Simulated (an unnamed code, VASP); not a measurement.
**Zr3Si: VASP beside the unnamed code**

Contents of INCAR:

```
PREC = Accurate
ENCUT = 520
EDIFF = 1E-6
ISMEAR = 0
SIGMA = 0.15
LREAL = Auto
LASPH = True
NELM = 100
ALGO = Fast
ISIF = 2
LWAVE = False
LCHARG = False
GGA = PS
NBANDS = 94
KPAR = 4
```

File KPOINTS:

```
regular mesh
0
Gamma
  7 8 4
```

POSCAR

```
Zr3Si
1.0
    3.0083331042     -5.2105857826      0.0000000000
    0.0000000000      0.0000000000     -4.9128345295
    9.8910247165      5.7105857826      0.0000000000
Zr Si
12 4
Direct
    1.0000000000      0.2500000000      0.6134308835
    0.5000000000      0.2500000000      0.1572092294
    0.2415578130      0.2500000000      0.8338386934
    0.7415578130      0.2500000000      0.3776170393
    0.7584421870      0.2500000000      0.8338386934
    0.2584421870      0.2500000000      0.3776170393
    0.5000000000      0.7500000000      0.7552340787
    0.0000000000      0.7500000000      0.2990124246
    0.2584421870      0.7500000000      0.5348262688
    0.7584421870      0.7500000000      0.0786046147
    0.7415578130      0.7500000000      0.5348262688
    0.2415578130      0.7500000000      0.0786046147
    0.0000000000      0.7500000000      0.7603694234
    0.5000000000      0.7500000000      0.3041477693
    0.5000000000      0.2500000000      0.6082955388
    0.0000000000      0.2500000000      0.1520738847
```

Input for the unnamed code:

```yaml
crystal:
  lattice:
    - [3.0083331042, -5.2105857826, 0.0]
    - [0.0, 0.0, -4.9128345295]
    - [9.8910247165, 5.7105857826, 0.0]
  atoms:
    - { symbol: Zr, position: [1.0, 0.25, 0.6134308835] }
    - { symbol: Zr, position: [0.5, 0.25, 0.1572092294] }
    - { symbol: Zr, position: [0.241557813, 0.25, 0.8338386934] }
    - { symbol: Zr, position: [0.741557813, 0.25, 0.3776170393] }
    - { symbol: Zr, position: [0.758442187, 0.25, 0.8338386934] }
    - { symbol: Zr, position: [0.258442187, 0.25, 0.3776170393] }
    - { symbol: Zr, position: [0.5, 0.75, 0.7552340787] }
    - { symbol: Zr, position: [0.0, 0.75, 0.2990124246] }
    - { symbol: Zr, position: [0.258442187, 0.75, 0.5348262688] }
    - { symbol: Zr, position: [0.758442187, 0.75, 0.0786046147] }
    - { symbol: Zr, position: [0.741557813, 0.75, 0.5348262688] }
    - { symbol: Zr, position: [0.241557813, 0.75, 0.0786046147] }
    - { symbol: Si, position: [0.0, 0.75, 0.7603694234] }
    - { symbol: Si, position: [0.5, 0.75, 0.3041477693] }
    - { symbol: Si, position: [0.5, 0.25, 0.6082955388] }
    - { symbol: Si, position: [0.0, 0.25, 0.1520738847] }
basis:
  ecutwfc: 420
kpoints:
  mp_grid: { grid: [7, 8, 4] }
hamiltonian:
  xc: pbesol
scf:
  occupations: { method: gaussian, width: 0.15 }
output:
  forces: true
  stress: true
  eigenvalues: true
```

Alike in both runs: task single point; functional PBEsol; k mesh 7 × 8 × 4; occupations gaussian, width 0.15 eV; no spin polarisation.

```csv
,VASP,unnamed code
version,VASP 6.6.1,unnamed code
potentials or method,"VASP PAW PBE potentials, release 64 (Zr_sv, Si)","scalar-relativistic, plane waves, PAW"
plane-wave cutoff (eV),520,420
valence electrons in the cell,160,160
```

VASP gave:

| Item | Value |
| --- | --- |
| gap on the k mesh at the Fermi level (eV) | none |
| pressure (GPa) | -4.4 |
| traceless stress, the component that is largest in VASP (GPa) | -1.96 |
| rms of the force components (eV/Å) | 0.365 |

Which values does the unnamed code return?

gap on the k mesh at the Fermi level (eV): none; pressure (GPa): -4.5; traceless stress, the component that is largest in VASP (GPa): -1.95; rms of the force components (eV/Å): 0.361.

VASP's potentials were made for PBE, not for PBEsol. Atom by atom the forces differ by 0.004 eV/Å (rms over components). A gap of «none» marks a metal or a gap that the smearing closes.

Run times:

|  | VASP | unnamed code |
| --- | --- | --- |
| wall time | not given | 54 s |
| run on | 4 cores (one MPI rank each) | 2 threads |
| processor | virtual AMD Turin | Intel Xeon Platinum 8259CL (Skylake/Cascade Lake) |
| launch command | `mpirun -np 4 vasp_std > vasp.out` | `dft run input.yaml --threads 2 --pin off --max-ram 5120MiB --backend cpu --events-out ev --progress --plain --runs-dir out` |

Each run was timed once on a shared host, so it is rough. A run may also have computed things that aren't shown. The unnamed code was a development build. These times show the scale of the cost.
